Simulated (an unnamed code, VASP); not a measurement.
## PbO: VASP beside the unnamed code

File POSCAR:

```
PbO
1.0
    0.0000000000      2.7987768025      2.7987768025
    2.7987768025      0.0000000000      2.7987768025
    2.7987768025      2.7987768025      0.0000000000
Pb O
1 1
Direct
    0.0000000000      0.0000000000      0.0000000000
    0.2500000000      0.2500000000      0.2500000000
```

The input INCAR.step1:

```
  PREC = Accurate
  ENCUT = 520
  EDIFF = 1E-5
  ISMEAR = 0
  SIGMA = 0.01
  LREAL = False
  LASPH = True
  NELM = 80
  ALGO = Normal
  ISIF = 2
  LWAVE = True
  LCHARG = False
  GGA = PE
  NBANDS = 17
```

File INCAR.step2:

```
  PREC = Accurate
  ENCUT = 520
  EDIFF = 1E-6
  ISMEAR = 0
  SIGMA = 0.01
  LREAL = False
  LASPH = True
  NELM = 80
  ALGO = Normal
  ISIF = 2
  LWAVE = False
  LCHARG = False
  GGA = PE
  LHFCALC = True
  AEXX = 0.4
  HFSCREEN = 0.5
  PRECFOCK = Normal
  ISTART = 1
  NBANDS = 17
```

Contents of KPOINTS:

```
Automatic mesh
0
Gamma
  4 4 4
```

Input for the unnamed code:

```yaml
crystal:
  lattice:
    - [0.0, 2.7987768025, 2.7987768025]
    - [2.7987768025, 0.0, 2.7987768025]
    - [2.7987768025, 2.7987768025, 0.0]
  atoms:
    - { symbol: Pb, position: [0.0, 0.0, 0.0] }
    - { symbol: O, position: [0.25, 0.25, 0.25] }
kpoints:
  mp_grid: { grid: [4, 4, 4] }
hamiltonian:
  xc: { exchange: pbe, correlation: pbe, exx: { coeff: 0.4, omega: 0.5 } }
scf:
  occupations: { method: fixed }
  n_extra_bands: 4
output:
  forces: true
  stress: true
  eigenvalues: true
```

Alike in both runs: task single point; functional PBE-based screened hybrid with a share of 0.4 of exact exchange and HFSCREEN = 0.5; k mesh 4 × 4 × 4; no spin polarisation.

|  | VASP | unnamed code |
| --- | --- | --- |
| version | VASP 6.6.1 | unnamed code |
| potentials or method | VASP PAW PBE potentials, release 64 (Pb_d, O) | plane waves |
| plane-wave cutoff (eV) | 520 | 420 |
| occupations | gaussian, width 0.01 eV | fixed |
| valence electrons in the cell | 20 | 20 |

|  | VASP | unnamed code | unnamed code less VASP |
| --- | --- | --- | --- |
| gap on the k mesh at the Fermi level (eV) | 0.87 | 0.87 | +0.007 |
| pressure (GPa) | -0.1 | -0.2 | -0.11 |

VASP's potentials were made for PBE, not for PBE-based screened hybrid. The unnamed code's warnings: stress exchange threshold loose, stress scf threshold loose.

The k mesh is coarse, so the values compare programs but aren't converged. Neither program's run includes spin-orbit coupling.

How long it took:

|  | VASP | unnamed code |
| --- | --- | --- |
| wall time | not given | 11 s |
| run on | 1 core | 4 threads |
| processor | Intel Xeon Platinum 8488C (Sapphire Rapids) | Arm Neoverse N1 |
| launch command | `mpirun -np 1 vasp_std > vasp.out` | `dft run input.yaml --threads 4 --pin off --max-ram 3686MiB --backend cpu --events-out ev --progress --plain --runs-dir out` |

Each run was timed once on a shared host, so it is rough. A time includes anything else that the run computed. The unnamed code was a development build. These times show the scale of the cost.
